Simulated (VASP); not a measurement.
# Au (Fd-3m) in VASP: settings compared

Aim: see how the results for Au move with the level of theory and the settings. Levels: PBE, r2SCAN. Tasks: electric field gradients.

Program: VASP 6.6.1. These are calculated values, not measurements. Logs are shortened: lines on timing, memory, paths and dates and some standing lists are left out, and cuts for length are marked.

### 1 The cell of the first run

The structure is cubic, space group Fd-3m (No. 227). The conventional cell has a = 6.161 Å, b = 6.161 Å, c = 6.161 Å, α = 90.00°, β = 90.00°, γ = 90.00°. Au (site symmetry -43m) has 4 Au at 2.67 Å within 3.5 Å.

This isn't the form of Au at room conditions, which is fcc.

### 2 Electric field gradients, PBE

Contents of INCAR:

```
SYSTEM = Au
PREC     = Accurate       ! precision mode
ENCUT    = 400            ! plane-wave cutoff, eV
EDIFF    = 1E-8           ! SCF threshold, eV
ISMEAR   = -1             ! smearing method
SIGMA    = 0.05           ! smearing width, eV
LREAL    = .FALSE.        ! projectors in reciprocal space
LASPH    = .TRUE.         ! aspherical terms in the spheres
NELM     = 120            ! most SCF steps
ALGO     = Normal         ! electronic algorithm
ISIF     = 2              ! what is computed and relaxed
LWAVE    = .FALSE.        ! write WAVECAR
LCHARG   = .FALSE.        ! write CHGCAR
GGA      = PE             ! functional
LEFG     = .TRUE.       
NBANDS   = 18             ! bands
GGA_COMPAT= .FALSE.
```

Contents of KPOINTS:

```
regular mesh
0
G
  10 10 10
  0 0 0
```

Contents of POSCAR:

```
Au
1.0
    0.0000000000      3.0803033950      3.0803033950
    3.0803033950      0.0000000000      3.0803033950
    3.0803033950      3.0803033950      0.0000000000
Au
2
Direct
    0.0000000000      0.0000000000      0.0000000000
    0.2500000000      0.2500000000      0.2500000000
```

Potentials or basis: VASP PAW PBE potentials, release 64 (Au).

Launch:

```bash
$ cat potpaw_PBE.64/Au/POTCAR > POTCAR
$ mpirun -np 1 vasp_std > vasp.out
```

OUTCAR:

```text
SYSTEM = Au
   PREC = Accurate
   ENCUT = 400
   EDIFF = 1E-8
   ISMEAR = -1
   LREAL = .FALSE.
   LASPH = .TRUE.
   NELM = 120
   ISIF = 2
   GGA = PE

 ion  position               nearest neighbor table
   1  0.000  0.000  0.000-   2 2.67   2 2.67   2 2.67   2 2.67
   2  0.250  0.250  0.250-   1 2.67   1 2.67   1 2.67   1 2.67

  LATTYP: Found a face centered cubic cell.
 ALAT       =     6.1606067900

  Lattice vectors:

 A1 = (   0.0000000000,   3.0803033950,   3.0803033950)
 A2 = (   3.0803033950,   0.0000000000,   3.0803033950)
 A3 = (   3.0803033950,   3.0803033950,   0.0000000000)

Analysis of symmetry for initial positions (statically):
=====================================================================
 Subroutine PRICEL returns:
 Original cell was already a primitive cell.

 Routine SETGRP: Setting up the symmetry group for a
 face centered cubic supercell.

 Subroutine GETGRP returns: Found 48 space group operations
 (whereof 24 operations were pure point group operations)
 out of a pool of 48 trial point group operations.

The static configuration has the point symmetry T_d .
 The point group associated with its full space group is O_h .

Analysis of symmetry for dynamics (positions and initial velocities):
=====================================================================
 Subroutine PRICEL returns:
 Original cell was already a primitive cell.

 Routine SETGRP: Setting up the symmetry group for a
 face centered cubic supercell.

 Subroutine GETGRP returns: Found 48 space group operations
 (whereof 24 operations were pure point group operations)
 out of a pool of 48 trial point group operations.

The dynamic configuration has the point symmetry T_d .
 The point group associated with its full space group is O_h .

 Subroutine INISYM returns: Found 48 space group operations
 (whereof 24 operations are pure point group operations),
 and found     1 'primitive' translations

----------------------------------------------------------------------------------------

                                     Primitive cell

  volume of cell :      58.4535

  direct lattice vectors                    reciprocal lattice vectors
     0.000000000  3.080303395  3.080303395    -0.162321673  0.162321673  0.162321673
[... 122 lines left out ...]

 number of electron      22.0000005 magnetization

 Free energy of the ion-electron system (eV)
  ---------------------------------------------------
  ext. energy  EPLUGINS =         0.00000000
  ---------------------------------------------------
  free energy    TOTEN  =        -5.02368569 eV

  energy without entropy =       -5.01988524  energy(sigma->0) =       -5.02178546

 E-fermi :   2.7578     XC(G=0):  -9.3008

 val. band max:        2.7396750012   @ k =   0.5000   0.1000   0.0000
 cond. band min:       2.9243653655   @ k =  -0.4000   0.4000   0.0000
 fundamental gap:      0.1846903642
 Fermi energy:         2.7577831274

 k-point     1 :       0.0000    0.0000    0.0000
  band No.  band energies     occupation
      1      -3.1032      2.00000
      2      -1.2350      2.00000
      3      -1.2350      2.00000
      4      -1.2350      2.00000
      5      -1.2311      2.00000
      6      -1.2311      2.00000
[... 481 lines left out ...]
      5      -0.5501      2.00000
      6      -0.5147      2.00000
[... 10 lines left out ...]
     17      17.0844      0.00000
     18      17.8627      0.00000

 [... further k-points ...]

------------------------ aborting loop because EDIFF is reached ----------------------------------------

  FORCE on cell =-STRESS in cart. coord.  units (eV):
  Direction    XX          YY          ZZ          XY          YZ          ZX
  --------------------------------------------------------------------------------------
  -------------------------------------------------------------------------------------
  Total       -0.0394662     -0.0394662     -0.0394662      0.0000000     -0.0000000      0.0000000
  in kB       -1.0817456     -1.0817456     -1.0817456      0.0000000     -0.0000000      0.0000000
  external PRESSURE =      -1.0817456 kB  Pullay stress =       0.0000000 kB

 VOLUME and BASIS-vectors are now :
 -----------------------------------------------------------------------------
  energy-cutoff  :      400.00
  volume of cell :       58.45
      direct lattice vectors                 reciprocal lattice vectors
     0.000000000  3.080303395  3.080303395    -0.162321673  0.162321673  0.162321673
     3.080303395  0.000000000  3.080303395     0.162321673 -0.162321673  0.162321673
     3.080303395  3.080303395  0.000000000     0.162321673  0.162321673 -0.162321673

 POSITION                                       TOTAL-FORCE (eV/Angst)
 -----------------------------------------------------------------------------------
      0.00000      0.00000      0.00000         0.000000      0.000000      0.000000
      1.54015      1.54015      1.54015        -0.000000     -0.000000     -0.000000
 -----------------------------------------------------------------------------------
    total drift:                                0.000000      0.000000      0.000000

  FREE ENERGIE OF THE ION-ELECTRON SYSTEM (eV)
  ---------------------------------------------------
  free  energy   TOTEN  =        -5.0236856868 eV

  energy  without entropy=       -5.0198852398  energy(sigma->0) =       -5.02178546

 Electric field gradients (V/A^2)
---------------------------------------------------------------------
 ion       V_xx      V_yy      V_zz      V_xy      V_xz      V_yz
---------------------------------------------------------------------
   1      -0.000    -0.000     0.000    -0.001    -0.001    -0.001
   2      -0.000    -0.000     0.000    -0.001    -0.001    -0.001
---------------------------------------------------------------------

 Electric field gradients after diagonalization (V/A^2)
 (convention: |V_zz| > |V_xx| > |V_yy|)
----------------------------------------------------------------------
 ion       V_xx      V_yy      V_zz     asymmetry (V_yy - V_xx)/ V_zz
----------------------------------------------------------------------
   1       0.001     0.001    -0.002       0.000
   2       0.001     0.001    -0.002       0.000
----------------------------------------------------------------------

           NMR quadrupolar parameters

 Cq : quadrupolar parameter    Cq=e*Q*V_zz/h
 eta: asymmetry parameters     (V_yy - V_xx)/ V_zz
 Q  : nuclear electric quadrupole moment in mb (millibarn)
----------------------------------------------------------------------
 ion       Cq(MHz)       eta       Q (mb)
----------------------------------------------------------------------
   1      -0.000       0.000       1.000
   2      -0.000       0.000       1.000
----------------------------------------------------------------------
```

Run time: 44 s. Hardware: 1 thread of Intel Xeon 8259CL, shared host; peak memory 0.17 GiB.

What came out:

```
Free energy                             : -5.0237 eV
Pressure                                : -0.1 GPa
Band gap on the k mesh                  : zero (bands 11 and 12 overlap by 0.64 eV)
Largest electric field gradient by atom : zero within the noise of the run
```

Caveat: spin-orbit coupling is left out, which moves the levels of the heavy elements.

### 3 Electric field gradients, r2SCAN (28.06 Å³/atom)

This run uses another cell than the first one, of 28.06 Å³/atom.

Contents of POSCAR:

```
Au
1.0
    0.0000000000      3.0386725701      3.0386725701
    3.0386725701      0.0000000000      3.0386725701
    3.0386725701      3.0386725701      0.0000000000
Au
2
Direct
    0.0000000000      0.0000000000      0.0000000000
    0.2500000000      0.2500000000      0.2500000000
```

Contents of INCAR.step1:

```
PREC = Accurate
ENCUT = 440
ISMEAR = -1
SIGMA = 0.05
LREAL = False
LASPH = True
NELM = 120
NBANDS = 18
GGA = PE
ALGO = Normal
EDIFF = 1E-5
LWAVE = True
LCHARG = False
GGA_COMPAT = False
```

Contents of INCAR.step2:

```
PREC = Accurate
ENCUT = 440
EDIFF = 1E-8
ISMEAR = -1
SIGMA = 0.05
LREAL = False
LASPH = True
NELM = 120
ALGO = Normal
ISIF = 2
LWAVE = False
LCHARG = False
METAGGA = R2SCAN
LMIXTAU = True
LEFG = True
NBANDS = 18
ISTART = 1
GGA_COMPAT = False
```

Contents of KPOINTS:

```
Automatic mesh
0
Gamma
  10 10 10
```

Potentials or basis: VASP PAW PBE potentials, release 64 (Au).

Launch:

```bash
$ cat potpaw_PBE.64/Au/POTCAR > POTCAR
$ cp INCAR.step1 INCAR
$ mpirun -np 1 vasp_std > vasp.out
$ cp INCAR.step2 INCAR
$ mpirun -np 1 vasp_std > vasp.out
```

OUTCAR:

```text
PREC = Accurate
   ENCUT = 440
   EDIFF = 1E-8
   ISMEAR = -1
   LREAL = False
   LASPH = True
   NELM = 120
   ISIF = 2
   METAGGA = R2SCAN
   ISTART = 1

 ion  position               nearest neighbor table
   1  0.000  0.000  0.000-   2 2.63   2 2.63   2 2.63   2 2.63
   2  0.250  0.250  0.250-   1 2.63   1 2.63   1 2.63   1 2.63

  LATTYP: Found a face centered cubic cell.
 ALAT       =     6.0773451402

  Lattice vectors:

 A1 = (   0.0000000000,   3.0386725701,   3.0386725701)
 A2 = (   3.0386725701,   0.0000000000,   3.0386725701)
 A3 = (   3.0386725701,   3.0386725701,   0.0000000000)

Analysis of symmetry for initial positions (statically):
=====================================================================
 Subroutine PRICEL returns:
 Original cell was already a primitive cell.

 Routine SETGRP: Setting up the symmetry group for a
 face centered cubic supercell.

 Subroutine GETGRP returns: Found 48 space group operations
 (whereof 24 operations were pure point group operations)
 out of a pool of 48 trial point group operations.

The static configuration has the point symmetry T_d .
 The point group associated with its full space group is O_h .

Analysis of symmetry for dynamics (positions and initial velocities):
=====================================================================
 Subroutine PRICEL returns:
 Original cell was already a primitive cell.

 Routine SETGRP: Setting up the symmetry group for a
 face centered cubic supercell.

 Subroutine GETGRP returns: Found 48 space group operations
 (whereof 24 operations were pure point group operations)
 out of a pool of 48 trial point group operations.

[... 159 lines left out ...]
      2      -1.4562      2.00000
      3      -1.4562      2.00000
      4      -1.4362      2.00000
      5      -1.4362      2.00000
      6      -1.4362      2.00000
[... 481 lines left out ...]
      5      -0.7074      2.00000
      6      -0.6389      2.00000
[... 10 lines left out ...]
     17      18.1375      0.00000
     18      18.8617      0.00000

 [... further k-points ...]

------------------------ aborting loop because EDIFF is reached ----------------------------------------

  FORCE on cell =-STRESS in cart. coord.  units (eV):
  Direction    XX          YY          ZZ          XY          YZ          ZX
  --------------------------------------------------------------------------------------
  -------------------------------------------------------------------------------------
  Total        0.0199640      0.0199640      0.0199640     -0.0000000      0.0000000      0.0000000
  in kB        0.5700034      0.5700034      0.5700034     -0.0000000      0.0000000      0.0000000
  external PRESSURE =       0.5700034 kB  Pullay stress =       0.0000000 kB

 VOLUME and BASIS-vectors are now :
 -----------------------------------------------------------------------------
  energy-cutoff  :      440.00
  volume of cell :       56.12
      direct lattice vectors                 reciprocal lattice vectors
     0.000000000  3.038672570  3.038672570    -0.164545534  0.164545534  0.164545534
     3.038672570  0.000000000  3.038672570     0.164545534 -0.164545534  0.164545534
     3.038672570  3.038672570  0.000000000     0.164545534  0.164545534 -0.164545534

 POSITION                                       TOTAL-FORCE (eV/Angst)
 -----------------------------------------------------------------------------------
      0.00000      0.00000      0.00000        -0.000000     -0.000000     -0.000000
      1.51934      1.51934      1.51934         0.000000      0.000000      0.000000
 -----------------------------------------------------------------------------------
    total drift:                                0.000000     -0.000000      0.000000

  FREE ENERGIE OF THE ION-ELECTRON SYSTEM (eV)
  ---------------------------------------------------
  free  energy   TOTEN  =       -99.6114304178 eV

  energy  without entropy=      -99.6079000454  energy(sigma->0) =      -99.60966523

 Electric field gradients (V/A^2)
---------------------------------------------------------------------
 ion       V_xx      V_yy      V_zz      V_xy      V_xz      V_yz
---------------------------------------------------------------------
   1       0.000    -0.000     0.000     0.001     0.001     0.001
   2       0.000     0.000     0.000     0.001     0.001     0.001
---------------------------------------------------------------------

 Electric field gradients after diagonalization (V/A^2)
 (convention: |V_zz| > |V_xx| > |V_yy|)
----------------------------------------------------------------------
 ion       V_xx      V_yy      V_zz     asymmetry (V_yy - V_xx)/ V_zz
----------------------------------------------------------------------
   1      -0.001    -0.001     0.001       0.000
   2      -0.001    -0.001     0.001       0.000
----------------------------------------------------------------------

           NMR quadrupolar parameters

 Cq : quadrupolar parameter    Cq=e*Q*V_zz/h
 eta: asymmetry parameters     (V_yy - V_xx)/ V_zz
 Q  : nuclear electric quadrupole moment in mb (millibarn)
----------------------------------------------------------------------
 ion       Cq(MHz)       eta       Q (mb)
----------------------------------------------------------------------
   1       0.000       0.000       1.000
   2       0.000       0.000       1.000
----------------------------------------------------------------------
```

OUTCAR.step1:

```text
PREC = Accurate
   ENCUT = 440
   ISMEAR = -1
   LREAL = False
   LASPH = True
[... 727 lines left out ...]
      0.00000      0.00000      0.00000        -0.000000     -0.000000     -0.000000
      1.51934      1.51934      1.51934         0.000000      0.000000      0.000000
 -----------------------------------------------------------------------------------
    total drift:                                0.000000     -0.000000      0.000000

  FREE ENERGIE OF THE ION-ELECTRON SYSTEM (eV)
  ---------------------------------------------------
  free  energy   TOTEN  =        -5.0075127952 eV

  energy  without entropy=       -5.0036195165  energy(sigma->0) =       -5.00556616
```

OSZICAR.step1:

```text
N       E                     dE             d eps       ncg     rms          rms(c)
DAV:   1     0.105748542149E+03    0.10575E+03   -0.98579E+03  1764   0.957E+02
DAV:   2    -0.341951023637E+01   -0.10917E+03   -0.10390E+03  1818   0.216E+02
DAV:   3    -0.539777324609E+01   -0.19783E+01   -0.19675E+01  2042   0.292E+01
DAV:   4    -0.541090518988E+01   -0.13132E-01   -0.13130E-01  1902   0.251E+00
DAV:   5    -0.541111467375E+01   -0.20948E-03   -0.20948E-03  1900   0.332E-01    0.904E+00
DAV:   6    -0.502492104541E+01    0.38619E+00   -0.12107E+00  1844   0.821E+00    0.653E+00
DAV:   7    -0.501136958530E+01    0.13551E-01   -0.23724E-02  1872   0.111E+00    0.346E+00
DAV:   8    -0.500746916115E+01    0.39004E-02   -0.19357E-03  1802   0.302E-01    0.668E-02
DAV:   9    -0.500749691035E+01   -0.27749E-04   -0.38701E-05  2026   0.433E-02    0.268E-02
DAV:  10    -0.500751278906E+01   -0.15879E-04   -0.14002E-05  1698   0.262E-02    0.316E-03
DAV:  11    -0.500751279519E+01   -0.61245E-08   -0.26002E-07   978   0.390E-03
   1 F= -.50075128E+01 E0= -.50055662E+01  d E =-.389328E-02
```

Wall time 4.7 min (1 thread of Intel Xeon 8259CL, shared host); peak memory 0.19 GiB.

Results:

```yaml
Free_energy: -99.6114 eV
Pressure: 0.1 GPa
Band_gap_on_the_k_mesh: zero (bands 11 and 12 overlap by 0.70 eV)
Largest_electric_field_gradient_by_atom: zero within the noise of the run
```

Caveat: the PAW data sets were made with another functional, which shifts forces and pressure a little; spin-orbit coupling is left out, which moves the levels of the heavy elements.

(Continued in part 2 of 2.)
